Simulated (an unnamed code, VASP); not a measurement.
# K2S: VASP beside the unnamed code

```xyz
3
Lattice="0.0000 3.7028 3.7028 3.7028 0.0000 3.7028 3.7028 3.7028 0.0000" Properties=species:S:1:pos:R:3 pbc="T T T"
S     0.0000    0.0000    0.0000
K     1.8514    1.8514    1.8514
K     5.5541    5.5541    5.5541
```

Alike in both runs: task single point; functional PBE0; k mesh 4 × 4 × 4; no spin polarisation.

|  | VASP | unnamed code |
| --- | --- | --- |
| version | VASP 6.6.1 | unnamed code |
| potentials or method | VASP PAW PBE potentials, release 64 (S, K_sv) | plane waves, PAW |
| plane-wave cutoff (eV) | 400 | 420 |
| occupations | gaussian, width 0.01 eV | fixed |
| valence electrons in the cell | 24 | 24 |

VASP gave:

* gap on the k mesh at the Fermi level (eV): 4.02
* pressure (GPa): 0.1

Task: Estimate the unnamed code's values.

Result: gap on the k mesh at the Fermi level (eV): 4.01; pressure (GPa): 0.1.

The unnamed code's warnings: stress exchange threshold loose, stress scf threshold loose.
